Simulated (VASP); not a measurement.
# NaHf (P4/mmm) in VASP: relaxation of cell and atoms with PBE

Aim: the relaxation of cell and atoms of NaHf with PBE.

All numbers are computed with VASP 6.6.1; they aren't measurements. Logs are shortened: lines on timing, memory, paths and dates and some standing lists are left out, and cuts for length are marked.

**1. The cell of the first run**

It takes space group P4/mmm (No. 123, tetragonal). The conventional cell has a = 2.918 Å, b = 2.918 Å, c = 5.987 Å, α = 90.00°, β = 90.00°, γ = 90.00°. Na (site symmetry 4/mmm) has 4 Na at 2.92 Å and 8 Hf at 3.64 Å within 3.8 Å. Within 3.8 Å of Hf (site symmetry 4/mmm) lie 4 Hf at 2.92 Å and 8 Na at 3.64 Å.

**2. Relaxation of cell and atoms, PBE**

The input, INCAR:

```
PREC = Accurate
ENCUT = 600
EDIFF = 1E-7
ISMEAR = 0
SIGMA = 0.1
LREAL = False
LASPH = True
NELM = 100
ALGO = Fast
ISIF = 3
LWAVE = False
LCHARG = False
GGA = PE
IBRION = 2
NSW = 100
EDIFFG = -0.01
```

The input, KPOINTS:

```
Automatic mesh
0
Gamma
  18 18 10
```

The input, POSCAR:

```
NaHf
1.0
    2.9175987478      0.0000000000      0.0000000000
    0.0000000000      2.9175987478      0.0000000000
    0.0000000000      0.0000000000      5.9868343243
Na Hf
1 1
Direct
    0.5000000000      0.5000000000      0.5000000000
    0.0000000000      0.0000000000      0.0000000000
```

Potentials or basis: VASP PAW PBE potentials, release 64 (Na_pv, Hf_pv).

The run is started by

```console
cat potpaw_PBE.64/Na_pv/POTCAR potpaw_PBE.64/Hf_pv/POTCAR > POTCAR
mpirun -np 1 vasp_std > vasp.out
```

OUTCAR:

```text
PREC = Accurate
   ENCUT = 600
   EDIFF = 1E-7
   ISMEAR = 0
   LREAL = False
   LASPH = True
   NELM = 100
   ISIF = 3
   GGA = PE
   IBRION = 2
   NSW = 100
   EDIFFG = -0.01

 ion  position               nearest neighbor table
   1  0.500  0.500  0.500-
   2  0.000  0.000  0.000-

  LATTYP: Found a simple tetragonal cell.
 ALAT       =     2.9175987478
 C/A-ratio  =     2.0519731607

  Lattice vectors:

 A1 = (   2.9175987478,   0.0000000000,   0.0000000000)
 A2 = (   0.0000000000,   2.9175987478,   0.0000000000)
 A3 = (   0.0000000000,   0.0000000000,   5.9868343243)

Analysis of symmetry for initial positions (statically):
=====================================================================
 Subroutine PRICEL returns:
 Original cell was already a primitive cell.

 Routine SETGRP: Setting up the symmetry group for a
 simple tetragonal supercell.

 Subroutine GETGRP returns: Found 16 space group operations
 (whereof 16 operations were pure point group operations)
 out of a pool of 16 trial point group operations.

The static configuration has the point symmetry D_4h.

Analysis of symmetry for dynamics (positions and initial velocities):
=====================================================================
 Subroutine PRICEL returns:
 Original cell was already a primitive cell.

 Routine SETGRP: Setting up the symmetry group for a
 simple tetragonal supercell.

 Subroutine GETGRP returns: Found 16 space group operations
 (whereof 16 operations were pure point group operations)
 out of a pool of 16 trial point group operations.

The dynamic configuration has the point symmetry D_4h.

 Subroutine INISYM returns: Found 16 space group operations
 (whereof 16 operations are pure point group operations),
 and found     1 'primitive' translations

----------------------------------------------------------------------------------------

                                     Primitive cell

  volume of cell :      50.9622

  direct lattice vectors                    reciprocal lattice vectors
     2.917598748  0.000000000  0.000000000     0.342747611  0.000000000  0.000000000
     0.000000000  2.917598748  0.000000000     0.000000000  0.342747611  0.000000000
     0.000000000  0.000000000  5.986834324     0.000000000  0.000000000  0.167033184

  length of vectors
     2.917598748  2.917598748  5.986834324     0.342747611  0.342747611  0.167033184

  position of ions in fractional coordinates (direct lattice)
     0.500000000  0.500000000  0.500000000
     0.000000000  0.000000000  0.000000000

  ion indices of the primitive-cell ions
   primitive index   ion index
                 1           1
                 2           2

----------------------------------------------------------------------------------------

 KPOINTS: Automatic mesh

Automatic generation of k-mesh.
 Grid dimensions read from file:
 generate k-points for:   18   18   10

 Generating k-lattice:

  Cartesian coordinates                     Fractional coordinates (reciprocal lattice)
     0.019041534  0.000000000  0.000000000     0.055555556  0.000000000  0.000000000
     0.000000000  0.019041534  0.000000000     0.000000000  0.055555556  0.000000000
     0.000000000  0.000000000  0.016703318     0.000000000  0.000000000  0.100000000

  Length of vectors
     0.019041534  0.019041534  0.016703318

  Shift w.r.t. Gamma in fractional coordinates (k-lattice)
     0.000000000  0.000000000  0.000000000

 Subroutine IBZKPT returns following result:
 ===========================================

 Found    330 irreducible k-points:

 Following reciprocal coordinates:
            Coordinates               Weight
  0.000000  0.000000  0.000000      1.000000
  0.055556  0.000000  0.000000      4.000000
  0.111111  0.000000  0.000000      4.000000
  0.166667  0.000000  0.000000      4.000000
  0.222222  0.000000  0.000000      4.000000
  0.277778  0.000000  0.000000      4.000000
[... 16 lines left out ...]
  0.277778  0.111111  0.000000      8.000000
  0.333333  0.111111  0.000000      8.000000
 [... further k-points ...]
   k-points           NKPTS =    330   k-points in BZ     NKDIM =    330   number of bands    NBANDS=     12
   number of dos      NEDOS =    301   number of ions     NIONS =      2
   total plane-waves  NPLWV =  27648
   dimension x,y,z NGX =    24 NGY =   24 NGZ =   48
   dimension x,y,z NGXF=    48 NGYF=   48 NGZF=   96
   ions per type =               1   1
   NGX,Y,Z   is equivalent  to a cutoff of  13.68, 13.68, 13.33 a.u.
   NGXF,Y,Z  is equivalent  to a cutoff of  27.35, 27.35, 26.66 a.u.
 SYSTEM =  unknown system
   PREC   = accura    normal or accurate (medium, high low for compatibility)
   ISTART =      0    job   : 0-new  1-cont  2-samecut
   ICHARG =      2    charge: 1-file 2-atom 10-const
   ISPIN  =      1    spin polarized calculation?
   LNONCOLLINEAR =      F non collinear calculations
   LSORBIT =      F    spin-orbit coupling
   LASPH  =      T    aspherical Exc in radial PAW
   ENCUT  =  600.0 eV  44.10 Ry    6.64 a.u.   5.83  5.83 11.96*2*pi/ulx,y,z
   NELM   =    100;   NELMIN=  2; NELMDL= -5     # of ELM steps
   EDIFF  = 0.1E-06   stopping-criterion for ELM
   LREAL  =      F    real-space projection
   EDIFFG = -.1E-01   stopping-criterion for IOM
   NSW    =    100    number of steps for IOM
   IBRION =      2    ionic relax: 0-MD 1-quasi-New 2-CG
   NFREE  =      1    steps in history (QN), initial steepest desc. (CG)
   ISIF   =      3    stress and relaxation
   ISYM   =      2    0-nonsym 1-usesym 2-fastsym
   POTIM  = 0.5000    time-step for ionic-motion
   TEBEG  =    0.0;   TEEND  =   0.0 temperature during run
   PSTRESS=    0.0 pullay stress
   NELECT =      17.0000    total number of electrons
   NUPDOWN=      -1.0000    fix difference up-down
   EMIN   =  10.00;   EMAX   =-10.00  energy-range for DOS
   EFERMI =   0.00;   METHOD = LEGACY
   ISMEAR =     0;   SIGMA  =   0.10  broadening in eV -4-tet -1-fermi 0-gaus
   EFERMI_NEDOS =   21; number of points for ismear=-14 and -15
   IALGO  =     68    algorithm
   IMIX   =      4    mixing-type and parameters
     AMIX     =   0.40;   BMIX     =  1.00
     AMIX_MAG =   1.60;   BMIX_MAG =  1.00
  volume/ion in A,a.u.               =      25.48       171.96
  Fermi-wavevector in a.u.,A,eV,Ry     =   1.135381  2.145559 17.539139  1.289090
  Thomas-Fermi vector in A             =   2.272086
   LORBIT       =      0    0 simple, 1 ext, 2 COOP (PROOUT), +10 PAW based schemes
   GGA     = PE    functional components
   LHFCALC =     F    Hartree Fock is set to
   AEXX    =    0.0000 exact exchange contribution
   IVDW    =     0    specifies the selected vdW correction
   LEPSILON=     F    determine dielectric tensor
   LRPA    =     F    only Hartree local field effects (RPA)
 conjugate gradient relaxation of ions
 non-spin polarized calculation
 RMM-DIIS sequential band-by-band and
 Gauss-broadening in eV      SIGMA  =   0.10
  energy-cutoff  :      600.00
  volume of cell :       50.96
 maximum number of plane-waves:      1736
 NGX is ok and might be reduce to    24

--------------------------------------- Ionic step        1  -------------------------------------------

 number of electron      17.0000010 magnetization

 Free energy of the ion-electron system (eV)
  ---------------------------------------------------
  ext. energy  EPLUGINS =         0.00000000
  ---------------------------------------------------
  free energy    TOTEN  =        -9.78218197 eV

  energy without entropy =       -9.77109100  energy(sigma->0) =       -9.77663649

------------------------ aborting loop because EDIFF is reached ----------------------------------------

  FORCE on cell =-STRESS in cart. coord.  units (eV):
  Direction    XX          YY          ZZ          XY          YZ          ZX
  --------------------------------------------------------------------------------------
  -------------------------------------------------------------------------------------
  Total       -0.3257478     -0.3257478      0.2641909      0.0000000     -0.0000000      0.0000000
  in kB      -10.2410314    -10.2410314      8.3057744      0.0000000     -0.0000000      0.0000000
  external PRESSURE =      -4.0587628 kB  Pullay stress =       0.0000000 kB
[... 129 lines left out ...]
  energy  without entropy=       -9.7768141293  energy(sigma->0) =       -9.78207576

--------------------------------------- Ionic step        5  -------------------------------------------

 number of electron      17.0000006 magnetization

 Free energy of the ion-electron system (eV)
  ---------------------------------------------------
  ext. energy  EPLUGINS =         0.00000000
  ---------------------------------------------------
  free energy    TOTEN  =        -9.78737143 eV

  energy without entropy =       -9.77684511  energy(sigma->0) =       -9.78210827

 E-fermi :   2.5711     XC(G=0):  -9.1567

 val. band max:        2.5698450552   @ k =   0.3889   0.0000   0.3000
 cond. band min:       2.5727117583   @ k =   0.4444   0.3889   0.2000
 fundamental gap:      0.0028667031
 Fermi energy:         2.5710872542

 k-point     1 :       0.0000    0.0000    0.0000
  band No.  band energies     occupation
      1     -28.3240      2.00000
      2     -27.6771      2.00000
      3     -27.6771      2.00000
      4     -21.6887      2.00000
      5     -21.6887      2.00000
      6     -21.6617      2.00000
      7      -3.1004      2.00000
      8       0.4483      2.00000
      9       1.2903      2.00000
     10       2.1552      2.00000
     11       6.0116      0.00000
     12       6.9426      0.00000
[... 331 lines left out ...]
 k-point    24 :       0.3333    0.1111    0.0000
  band No.  band energies     occupation
      1     -28.3960      2.00000
      2     -28.2287      2.00000
      3     -27.7278      2.00000
      4     -21.8464      2.00000
      5     -21.6986      2.00000
      6     -21.6384      2.00000
      7      -0.4265      2.00000
      8       1.7380      2.00000
      9       2.2274      2.00000
     10       3.4251      0.00000
     11       5.4156      0.00000
     12       6.0657      0.00000

 [... further k-points ...]

------------------------ aborting loop because EDIFF is reached ----------------------------------------

  FORCE on cell =-STRESS in cart. coord.  units (eV):
  Direction    XX          YY          ZZ          XY          YZ          ZX
  --------------------------------------------------------------------------------------
  -------------------------------------------------------------------------------------
  Total        0.0019502      0.0019502      0.0092152      0.0000000     -0.0000000      0.0000000
  in kB        0.0616144      0.0616144      0.2911433      0.0000000     -0.0000000      0.0000000
  external PRESSURE =       0.1381240 kB  Pullay stress =       0.0000000 kB
[... 17 lines left out ...]
  FREE ENERGIE OF THE ION-ELECTRON SYSTEM (eV)
  ---------------------------------------------------
  free  energy   TOTEN  =        -9.7873714321 eV

  energy  without entropy=       -9.7768451092  energy(sigma->0) =       -9.78210827

 reached required accuracy - stopping structural energy minimisation
```

Run time: 10 min. Hardware: 1 thread of Intel Xeon Platinum 8259CL at 2.50GHz (Skylake/Cascade Lake), shared host; peak memory 0.4 GiB.

Results:

```
Free energy                           : -9.7874 eV
Relaxed volume                        : 25.36 Å³/atom
Relaxed cell                          : a = 2.890 Å, b = 2.890 Å, c = 6.074 Å, α = 90.00°, β = 90.00°, γ = 90.00°
Space group after relaxing (to 0.1 Å) : P4/mmm (No. 123)
Energy gained by relaxing             : 2.6 meV/atom
Ionic steps                           : 5
Pressure after relaxing               : 0.0 GPa
Band gap on the k mesh                : zero (an odd number of electrons rules out a gap without spin polarisation)
```

Step by step:
```
step  energy change (eV)  largest force (eV/Å)  pressure (GPa)  volume (Å³)
   1              0.0000                0.0000           -0.41        50.96
   2             -0.0043                0.0000            0.11        50.48
   3             -0.0046                0.0000            0.29        50.33
   4             -0.0052                0.0000            0.06        50.63
   5             -0.0052                0.0000            0.01        50.71
```

Final structure:
```yaml
crystal:
  lattice:
    - [2.88955, 0.00000, 0.00000]
    - [0.00000, 2.88955, 0.00000]
    - [0.00000, 0.00000, 6.07364]
  atoms:
    - { symbol: Na, position: [0.50000, 0.50000, 0.50000] }
    - { symbol: Hf, position: [0.00000, 0.00000, 0.00000] }
```

Caveat: spin-orbit coupling is left out, which moves the levels of the heavy elements.
